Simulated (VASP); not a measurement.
Input of a VASP 6.6.1 run:

File INCAR:

```
SYSTEM = Al3B2W
ALGO = Normal
EDIFF = 1E-6
ENCUT = 500
GGA = PE
GGA_COMPAT = .False.
ISIF = 2
ISMEAR = 0
LASPH = .True.
LCHARG = .True.
LELF = .True.
LREAL = .False.
LVHAR = .True.
LWAVE = .False.
NBANDS = 24
NELM = 120
PREC = Accurate
SIGMA = 0.2
```

Contents of KPOINTS:

```
k-points
0
Gamma
  5 5 5
  0 0 0
```

The input POSCAR:

```
Al3B2W
1.0
   -2.1898450722      2.1898450722      5.2323811805
    2.1898450722     -2.1898450722      5.2323811805
    2.1898450722      2.1898450722     -5.2323811805
Al B W
3 2 1
Direct
    0.7569161308      0.7569161308      0.0000000000
    0.2430838692      0.2430838692      0.0000000000
    0.5000000000      0.5000000000      0.0000000000
    0.5000000000      0.0000000000      0.5000000000
    0.0000000000      0.5000000000      0.5000000000
    0.0000000000      0.0000000000      0.0000000000
```

Potentials or basis: VASP PAW PBE potentials, release 64 (Al, B, W_sv).

Run with:

```sh
$ cat potpaw_PBE.64/Al/POTCAR potpaw_PBE.64/B/POTCAR potpaw_PBE.64/W_sv/POTCAR > POTCAR
$ mpirun -np 1 vasp_std > vasp.out
```

(1) What does it give for the largest force?

(2) Estimate the pressure.

(3) Estimate the band gap on the k mesh.

## Answers

(1) 0.049 eV/Å.

(2) 0.0 GPa.

(3) zero (an odd number of electrons rules out a gap without spin polarisation).

Caveat: spin-orbit coupling is left out, which moves the levels of the heavy elements.

Cost: the PBE single point behind this (6 atoms in its input) took 79 s of wall time on one MPI rank of Intel Xeon 8481C. The host was shared, so the time is rough.
